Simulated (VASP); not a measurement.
## SbS: single point with PBE

Crystal: SbS.

```
Sb S
1.0
     3.86944    0.00000    0.00000
     0.05082    5.00763    0.00000
     0.37268    1.09611   10.29758
Sb S
2 2
Cartesian
  1.2392 4.5061 4.3384
  3.0537 1.5976 5.9591
  3.1029 2.5222 3.7242
  1.1900 3.5815 6.5734
```

| Property | Result |
| --- | --- |
| Program | VASP 6.6.1 |
| Task | single point |
| Functional | PBE |
| Potentials or basis | VASP PAW PBE potentials, release 64 (Sb, S) |
| Cutoff | 500 eV |
| k mesh | 6 × 4 × 2 |
| Occupations | gaussian, width 0.1 eV |
| Spin | no spin polarisation |

```json
{
 "Pressure": "-0.1 GPa",
 "Largest force": "0.143 eV/Å",
 "Band gap on the k mesh": "zero (bands 11 and 12 overlap by 2.53 eV)"
}
```

Forces in eV/Å, atoms in the order of the input:
```
Sb  -0.062 -0.010 -0.065
Sb   0.062  0.010  0.065
S    0.063  0.114  0.058
S   -0.063 -0.114 -0.058
```

Stress tensor (GPa, compression positive):
```
 0.12 -0.19 -0.06
-0.19 -0.42 -0.25
-0.06 -0.25 -0.07
```

Levels at points of the mesh, in eV from the Fermi level:
```csv
k point,band 7,band 8,band 9,band 10,band 11,band 12,band 13,band 14,band 15,band 16
"(0.00, 0.00, 0.00)",-3.49,-3.17,-2.36,-1.85,0.95,1.70,2.08,2.15,2.49,3.48
"(0.50, 0.00, 0.00)",-3.27,-3.25,-3.06,-2.88,-1.65,-1.57,1.67,1.83,2.89,2.90
"(0.00, 0.50, 0.00)",-2.89,-2.25,-2.03,-1.71,-0.87,-0.05,1.15,1.57,2.86,3.85
"(0.50, 0.50, 0.00)",-3.64,-3.44,-3.01,-2.94,0.91,1.11,2.29,2.33,3.19,3.30
"(0.00, 0.00, 0.50)",-3.49,-3.17,-2.36,-1.85,0.96,1.56,2.08,2.15,2.49,3.61
"(0.50, 0.00, 0.50)",-3.27,-3.25,-3.06,-2.88,-1.65,-1.57,1.66,1.82,2.86,2.88
"(0.00, 0.50, 0.50)",-2.89,-2.24,-2.03,-1.71,-0.87,-0.05,1.17,1.59,2.86,3.70
"(0.50, 0.50, 0.50)",-3.64,-3.44,-3.01,-2.94,0.91,1.11,2.29,2.33,3.19,3.29
```

Run time: 2.3 min on 1 thread of Intel Xeon 8481C, with other jobs on the host, peak memory 0.32 GiB.

Caveat: spin-orbit coupling is left out, which moves the levels of the heavy elements.
